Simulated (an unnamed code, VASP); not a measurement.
## One calculation of ScZnC4N4, two programs

```xyz
10
Lattice="6.0125 0.0000 0.0000 0.0000 6.0125 0.0000 0.0000 0.0000 6.0125" Properties=species:S:1:pos:R:3 pbc="T T T"
Sc    3.0063    3.0063    3.0063
Zn    0.0000    0.0000    0.0000
C     1.1068    1.1068    1.1068
C     1.1068    4.9057    4.9057
C     4.9057    1.1068    4.9057
C     4.9057    4.9057    1.1068
N     1.7823    1.7823    1.7823
N     1.7823    4.2302    4.2302
N     4.2302    1.7823    4.2302
N     4.2302    4.2302    1.7823
```

Alike in both runs: task single point; functional PBE; k mesh 4 × 4 × 4; occupations gaussian, width 0.1 eV; no spin polarisation.

|  | VASP | unnamed code |
| --- | --- | --- |
| version | VASP 6.6.1 | unnamed code |
| potentials or method | VASP PAW PBE potentials, release 64 (Sc_sv, Zn, C, N) | scalar-relativistic, plane waves, PAW |
| plane-wave cutoff (eV) | 520 | 420 |
| valence electrons in the cell | 59 | 59 |

VASP gave:

```
gap on the k mesh at the Fermi level (eV) : none
pressure (GPa)                            : 3.4
rms of the force components (eV/Å)        : 0.274
```

Estimate the unnamed code's values.

gap on the k mesh at the Fermi level (eV): none; pressure (GPa): 2.9; rms of the force components (eV/Å): 0.269.

Atom by atom the forces differ by 0.178 eV/Å (rms over components). A gap of «none» marks a metal or a gap that the smearing closes. One of these differences is far larger than is usual between the two programs; its cause wasn't traced.

Noted on VASP's run: the standard files for N, O and F lose accuracy on very short bonds.

How long it took:

- unnamed code: 7.7 s of wall time on 1 thread of an Arm Neoverse V2, started by `dft run input.yaml --threads 1 --pin off --max-ram 2560MiB --backend cpu --events-out ev --progress --plain --runs-dir out`.

Each time is that of a single run on a host shared with other jobs, which can slow it. A run may also have computed things that aren't shown. The unnamed code was a development build.
